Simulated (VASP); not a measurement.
# FeO (I4/mmm) in VASP: further runs

The runs below take FeO through single point, with PBE.

Everything below comes from runs of VASP 6.6.1. Logs are shortened: lines on timing, memory, paths and dates and some standing lists are left out, and cuts for length are marked.

**1. The cell of the first run**

It takes space group I4/mmm (No. 139, tetragonal). The conventional cell has a = 3.204 Å, b = 3.204 Å, c = 4.167 Å, α = 90.00°, β = 90.00°, γ = 90.00°. Within 2.8 Å of Fe (site symmetry 4/mmm) lie 6 O at 2.08 to 2.27 Å. Within 2.8 Å of O (site symmetry 4/mmm) lie 6 Fe at 2.08 to 2.27 Å.

**2. Single point, PBE**

INCAR reads:

```
SYSTEM = FeO
  PREC = Accurate
  ENCUT = 520
  EDIFF = 1E-6
  ISMEAR = -1
  SIGMA = 0.05
  LREAL = .FALSE.
  LASPH = .TRUE.
  NELM = 100
  ALGO = Normal
  ISIF = 2
  LWAVE = .FALSE.
  LCHARG = .FALSE.
  GGA = PE
  NBANDS = 14
```

KPOINTS reads:

```
Automatic mesh
0
G
  12 12 12
  0 0 0
```

POSCAR reads:

```
FeO
1.0
   -1.6021034130      1.6021034130      2.0833922500
    1.6021034130     -1.6021034130      2.0833922500
    1.6021034130      1.6021034130     -2.0833922500
Fe O
1 1
Direct
    0.0000000000      0.0000000000      0.0000000000
    0.5000000000      0.5000000000      0.0000000000
```

Potentials or basis: VASP PAW PBE potentials, release 64 (Fe, O).

On the command line:

```sh
cat potpaw_PBE.64/Fe/POTCAR potpaw_PBE.64/O/POTCAR > POTCAR
mpirun -np 1 vasp_std > vasp.out
```

OUTCAR:

```text
SYSTEM = FeO
   PREC = Accurate
   ENCUT = 520
   EDIFF = 1E-6
   ISMEAR = -1
   LREAL = .FALSE.
   LASPH = .TRUE.
   NELM = 100
   ISIF = 2
   GGA = PE

 ion  position               nearest neighbor table
   1  0.000  0.000  0.000-   2 2.08   2 2.08   2 2.27   2 2.27   2 2.27   2 2.27
   2  0.500  0.500  0.000-   1 2.08   1 2.08   1 2.27   1 2.27   1 2.27   1 2.27

  LATTYP: Found a body centered tetragonal cell.
 ALAT       =     3.2042068260
 C/A-ratio  =     1.3004105934

  Lattice vectors:

 A1 = (  -1.6021034130,   1.6021034130,   2.0833922500)
 A2 = (   1.6021034130,  -1.6021034130,   2.0833922500)
 A3 = (   1.6021034130,   1.6021034130,  -2.0833922500)

Analysis of symmetry for initial positions (statically):
=====================================================================
 Subroutine PRICEL returns:
 Original cell was already a primitive cell.

 Routine SETGRP: Setting up the symmetry group for a
 body centered tetragonal supercell.

 Subroutine GETGRP returns: Found 16 space group operations
 (whereof 16 operations were pure point group operations)
 out of a pool of 16 trial point group operations.

The static configuration has the point symmetry D_4h.

Analysis of symmetry for dynamics (positions and initial velocities):
=====================================================================
 Subroutine PRICEL returns:
 Original cell was already a primitive cell.

 Routine SETGRP: Setting up the symmetry group for a
 body centered tetragonal supercell.

 Subroutine GETGRP returns: Found 16 space group operations
 (whereof 16 operations were pure point group operations)
 out of a pool of 16 trial point group operations.

The dynamic configuration has the point symmetry D_4h.

 Subroutine INISYM returns: Found 16 space group operations
 (whereof 16 operations are pure point group operations),
 and found     1 'primitive' translations

----------------------------------------------------------------------------------------

                                     Primitive cell

  volume of cell :      21.3901

  direct lattice vectors                    reciprocal lattice vectors
    -1.602103413  1.602103413  2.083392250     0.000000000  0.312089717  0.239993213
     1.602103413 -1.602103413  2.083392250     0.312089717  0.000000000  0.239993213
     1.602103413  1.602103413 -2.083392250     0.312089717  0.312089717  0.000000000

  length of vectors
     3.077985373  3.077985373  3.077985373     0.393696245  0.393696245  0.441361510

[... 89 lines left out ...]
   TEBEG  =    0.0;   TEEND  =   0.0 temperature during run
   PSTRESS=    0.0 pullay stress
   NELECT =      14.0000    total number of electrons
   NUPDOWN=      -1.0000    fix difference up-down
   EMIN   =  10.00;   EMAX   =-10.00  energy-range for DOS
   EFERMI =   0.00;   METHOD = LEGACY
   ISMEAR =    -1;   SIGMA  =   0.05  broadening in eV -4-tet -1-fermi 0-gaus
   EFERMI_NEDOS =   21; number of points for ismear=-14 and -15
   IALGO  =     38    algorithm
   IMIX   =      4    mixing-type and parameters
     AMIX     =   0.40;   BMIX     =  1.00
     AMIX_MAG =   1.60;   BMIX_MAG =  1.00
  volume/ion in A,a.u.               =      10.70        72.17
  Fermi-wavevector in a.u.,A,eV,Ry     =   1.421391  2.686039 27.488551  2.020352
  Thomas-Fermi vector in A             =   2.542205
   LORBIT       =      0    0 simple, 1 ext, 2 COOP (PROOUT), +10 PAW based schemes
   GGA     = PE    functional components
   LHFCALC =     F    Hartree Fock is set to
   AEXX    =    0.0000 exact exchange contribution
   IVDW    =     0    specifies the selected vdW correction
   LEPSILON=     F    determine dielectric tensor
   LRPA    =     F    only Hartree local field effects (RPA)
 non-spin polarized calculation
  energy-cutoff  :      520.00
  volume of cell :       21.39
 maximum number of plane-waves:       588
   NGX = 11   NGY = 11   NGZ = 11

 number of electron      14.0000003 magnetization

 Free energy of the ion-electron system (eV)
  ---------------------------------------------------
  ext. energy  EPLUGINS =         0.00000000
  ---------------------------------------------------
  free energy    TOTEN  =       -13.31327407 eV

  energy without entropy =      -13.24406869  energy(sigma->0) =      -13.27867138

 E-fermi :   4.7646     XC(G=0): -11.8486

 val. band max:        4.7640407237   @ k =  -0.2500  -0.2500   0.0833
 cond. band min:       4.7651994372   @ k =  -0.4167   0.3333   0.0000
 fundamental gap:      0.0011587135
 Fermi energy:         4.7645517812

 k-point     1 :       0.0000    0.0000    0.0000
  band No.  band energies     occupation
      1     -15.1818      2.00000
      2       1.2093      2.00000
      3       1.4732      2.00000
      4       1.4732      2.00000
      5       3.4838      2.00000
      6       3.4838      2.00000
      7       3.8477      2.00000
      8       3.9275      2.00000
      9       4.0278      2.00000
     10       5.7548      0.00000
     11      20.8909      0.00000
     12      22.5321      0.00000
     13      22.5321      0.00000
     14      22.5836      0.00000
[... 377 lines left out ...]
      1     -14.3919      2.00000
      2      -1.8883      2.00000
      3      -0.3856      2.00000
      4       0.0494      2.00000
      5       3.7976      2.00000
      6       4.5174      1.98583
      7       4.6588      1.78469
      8       5.3496      0.00002
      9       5.7991      0.00000
     10      10.1117      0.00000
     11      14.3948      0.00000
     12      16.5630      0.00000
     13      19.5431      0.00000
     14      23.4768      0.00000

 [... further k-points ...]

------------------------ aborting loop because EDIFF is reached ----------------------------------------

  FORCE on cell =-STRESS in cart. coord.  units (eV):
  Direction    XX          YY          ZZ          XY          YZ          ZX
  --------------------------------------------------------------------------------------
  -------------------------------------------------------------------------------------
  Total       -3.8749302     -3.8749302     -4.0350350      0.0000000      0.0000000     -0.0000000
  in kB     -290.2433904   -290.2433904   -302.2356999      0.0000000      0.0000000     -0.0000000
  external PRESSURE =    -294.2408269 kB  Pullay stress =       0.0000000 kB

 VOLUME and BASIS-vectors are now :
 -----------------------------------------------------------------------------
  energy-cutoff  :      520.00
  volume of cell :       21.39
      direct lattice vectors                 reciprocal lattice vectors
    -1.602103413  1.602103413  2.083392250     0.000000000  0.312089717  0.239993213
     1.602103413 -1.602103413  2.083392250     0.312089717  0.000000000  0.239993213
     1.602103413  1.602103413 -2.083392250     0.312089717  0.312089717  0.000000000

 POSITION                                       TOTAL-FORCE (eV/Angst)
 -----------------------------------------------------------------------------------
      0.00000      0.00000      0.00000        -0.000000     -0.000000      0.000000
      0.00000      0.00000      2.08339         0.000000      0.000000     -0.000000
 -----------------------------------------------------------------------------------
    total drift:                               -0.000000      0.000000     -0.000000

  FREE ENERGIE OF THE ION-ELECTRON SYSTEM (eV)
  ---------------------------------------------------
  free  energy   TOTEN  =       -13.3132740733 eV

  energy  without entropy=      -13.2440686851  energy(sigma->0) =      -13.27867138
```

OSZICAR:

```text
N       E                     dE             d eps       ncg     rms          rms(c)
DAV:   1     0.741220684396E+02    0.74122E+02   -0.72244E+03  4724   0.117E+03
DAV:   2    -0.107671723648E+02   -0.84889E+02   -0.74476E+02  4978   0.236E+02
DAV:   3    -0.159180711490E+02   -0.51509E+01   -0.49273E+01  5032   0.645E+01
DAV:   4    -0.159687924243E+02   -0.50721E-01   -0.50675E-01  5062   0.646E+00
DAV:   5    -0.159693472279E+02   -0.55480E-03   -0.55480E-03  5242   0.717E-01    0.131E+01
DAV:   6    -0.168239457129E+02   -0.85460E+00   -0.32145E+01  4836   0.749E+01    0.224E+01
DAV:   7    -0.134772177036E+02    0.33467E+01   -0.28394E+01  5388   0.719E+01    0.491E+00
DAV:   8    -0.133108108945E+02    0.16641E+00   -0.79282E-01  5744   0.108E+01    0.200E+00
DAV:   9    -0.133282052242E+02   -0.17394E-01   -0.19071E-01  6684   0.483E+00    0.124E+00
DAV:  10    -0.133139736302E+02    0.14232E-01   -0.29134E-02  5668   0.224E+00    0.420E-01
DAV:  11    -0.133141721657E+02   -0.19854E-03   -0.17751E-02  6642   0.181E+00    0.309E-01
DAV:  12    -0.133137589454E+02    0.41322E-03   -0.84859E-04  5706   0.296E-01    0.222E-01
DAV:  13    -0.133132610346E+02    0.49791E-03   -0.16424E-03  6748   0.545E-01    0.387E-02
DAV:  14    -0.133132687583E+02   -0.77237E-05   -0.57360E-05  4800   0.800E-02    0.267E-02
DAV:  15    -0.133132736472E+02   -0.48889E-05   -0.28685E-05  4858   0.922E-02    0.156E-02
DAV:  16    -0.133132740733E+02   -0.42611E-06   -0.26960E-06  2676   0.220E-02
   1 F= -.13313274E+02 E0= -.13278671E+02  d E =-.692054E-01
```

stdout:

```text
POSCAR found type information on POSCAR FeO
 POSCAR found :  2 types and       2 ions
 scaLAPACK will be used
 LDA part: xc-table for (Slater+PW92), standard interpolation
 POSCAR, INCAR and KPOINTS ok, starting setup
 FFT: planning ... GRIDC
 FFT: planning ... GRID_SOFT
 FFT: planning ... GRID
 WAVECAR not read
 entering main loop
```

Run time: 78 s. Hardware: 1 thread of Intel Xeon 8259CL, shared host; peak memory 0.17 GiB.

What came out:

```yaml
Free_energy: -13.3133 eV
Pressure: -29.4 GPa
Band_gap_on_the_k_mesh: zero (bands 7 and 8 overlap by 0.88 eV)
```

Stress tensor (GPa, compression positive):
```
-29.02   0.00   0.00
  0.00 -29.02   0.00
  0.00   0.00 -30.22
```

Levels at points of the mesh, in eV from the Fermi level:
```
           k point  band 4  band 5  band 6  band 7  band 8  band 9  band 10  band 11
(0.00, 0.00, 0.00)   -3.29   -1.28   -1.28   -0.92   -0.84   -0.74     0.99    16.13
(0.50, 0.00, 0.00)   -5.06   -0.29   -0.22   -0.02    1.34    1.79     4.83     8.83
(0.50, 0.50, 0.00)   -4.03   -2.18   -0.39    0.01    0.03    0.04     6.26     8.62
(0.50, 0.50, 0.50)   -4.51   -2.09   -0.16   -0.04   -0.04    0.01     6.41     9.66
```

Caveat: the cell stands under tension; the run has no spin polarisation; semilocal functionals often make such compounds metallic where correlation or magnetic order opens a gap, which also shifts bond lengths.

**3. Single point, PBE, collinear spin, zero start**

INCAR reads:

```
PREC     = Accurate       # precision mode
ENCUT    = 520            # plane-wave cutoff, eV
EDIFF    = 1E-7           # SCF threshold, eV
ISMEAR   = -1             # smearing method
SIGMA    = 0.05           # smearing width, eV
LREAL    = F              # projectors in reciprocal space
LASPH    = T              # aspherical terms in the spheres
NELM     = 150            # most SCF steps
ALGO     = Normal         # electronic algorithm
ISIF     = 2              # what is computed and relaxed
LWAVE    = F              # write WAVECAR
LCHARG   = F              # write CHGCAR
ISPIN    = 2              # spin polarisation
MAGMOM   = 0 0            # initial moments
LORBIT   = 11             # projections on sites
NUPDOWN  = 0.0            # fixed moment
LMAXMIX  = 4              # l up to which the mixer works
GGA      = PE             # functional
NBANDS   = 18             # bands
```

KPOINTS reads:

```
Automatic mesh
0
Gamma
  10 10 10
```

POSCAR is that of step 2.

Potentials or basis: VASP PAW PBE potentials, release 64 (Fe, O).

On the command line:

```sh
cat potpaw_PBE.64/Fe/POTCAR potpaw_PBE.64/O/POTCAR > POTCAR
mpirun -np 1 vasp_std > vasp.out
```

It took 2.9 min on 1 thread of Intel Xeon 8259CL, shared host; peak memory 0.19 GiB.

It converged, with:

- Free energy: -13.3152 eV
- Pressure: -29.6 GPa
- Net moment: 0.00 μB per cell
- Valence electrons inside the program's atomic spheres: Fe 6.78; O 4.90

Stress tensor (GPa, compression positive):
```
-29.17   0.00   0.00
  0.00 -29.17   0.00
  0.00   0.00 -30.45
```

Caveat: the cell stands under tension; the total moment is fixed, so each spin has its own Fermi level.

[end of part 1 of 2]
